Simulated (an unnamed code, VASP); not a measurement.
**Hf2S in VASP and in the unnamed code**

```
Hf S
1.0
     3.37427    0.00000    0.00000
    -1.68714    2.92221    0.00000
     0.00000    0.00000   11.71741
Hf S
4 2
Cartesian
  0.0000 1.9481 1.1739
  1.6871 0.9741 7.0327
  0.0000 1.9481 4.6848
  1.6871 0.9741 10.5435
  0.0000 0.0000 2.9294
  0.0000 0.0000 8.7881
```

Alike in both runs: task relaxation of cell and atoms; functional PBEsol; k mesh 9 × 9 × 3; occupations fermi-dirac, width 0.05 eV; no spin polarisation.

|  | VASP | unnamed code |
| --- | --- | --- |
| version | VASP 6.6.1 | unnamed code |
| potentials or method | VASP PAW PBE potentials, release 64 (Hf_pv, S) | unnamed-code PAW |
| plane-wave cutoff (eV) | 600 | 420 |
| valence electrons in the cell | 52 | 116 |

```tsv
	VASP	unnamed code	unnamed code less VASP
gap on the k mesh at the Fermi level, each at its own relaxed structure (eV)	none	none	-
relaxed volume (Å³/atom)	18.79	18.84	+0.052
relaxed cell length with the largest relative difference (Å)	3.337	3.341	+0.0040
```

VASP's potentials were made for PBE, not for PBEsol. A gap of «none» marks a metal or a gap that the smearing closes. VASP's potentials hold 52 valence electrons a cell and the unnamed code's 116, so a difference there can come from the potentials and not from the codes.

Spin-orbit coupling is off throughout. Noted on the unnamed code's run: the plane-wave basis is chosen anew once the cell has moved, so the energies of steps on either side of that aren't comparable.

How long it took:

- unnamed code: 47 s of wall time on 1 thread of an Intel Xeon at 2.3 GHz, started by `dft run input.yaml --threads 1 --pin off --max-ram 3584MiB --backend cpu --events-out ev --progress --plain --runs-dir out`.

Each run was timed once on a shared host, so it is rough. The unnamed code's time covers its whole relaxation, of 6 steps. The unnamed code was a development build. These times show the scale of the cost.
